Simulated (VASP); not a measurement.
Runs of VASP 6.6.1 on S. The structure is that of space group Pm-3m (No. 221), or close to it. The cells are those of the table. This isn't the form of S at room conditions, which is orthorhombic, of S8 rings.

```csv
cell,gap on the mesh (eV),pressure (GPa)
"a = 2.581 Å, 1 atom",none,(a)
"a = 2.564 Å, 1 atom",none,1.7
"a = 2.529 Å, 1 atom",none,5.8
"a = 2.546 Å, 1 atom",none,3.7
```

Alike in all rows: task single point; level PBE; potentials or basis VASP PAW PBE potentials, release 64 (S); no spin polarisation; k mesh 42 × 42 × 42; cutoff (eV) 520; smearing fermi-dirac 0.0612256 eV.

Problem. Estimate the missing entries.

Solution. (a) 0.0.

Caveats: the cell stands under pressure (at least some runs).

A gap of «none» marks levels without a gap at the run's occupations.

Cost: 4 timed runs behind this (PBE single point) took 64 to 76 s of wall time each, on one MPI rank of Intel Xeon 6975P-C (Granite Rapids). Launch command: `mpirun -np 1 vasp_std > vasp.out`. The hosts were shared with other jobs.
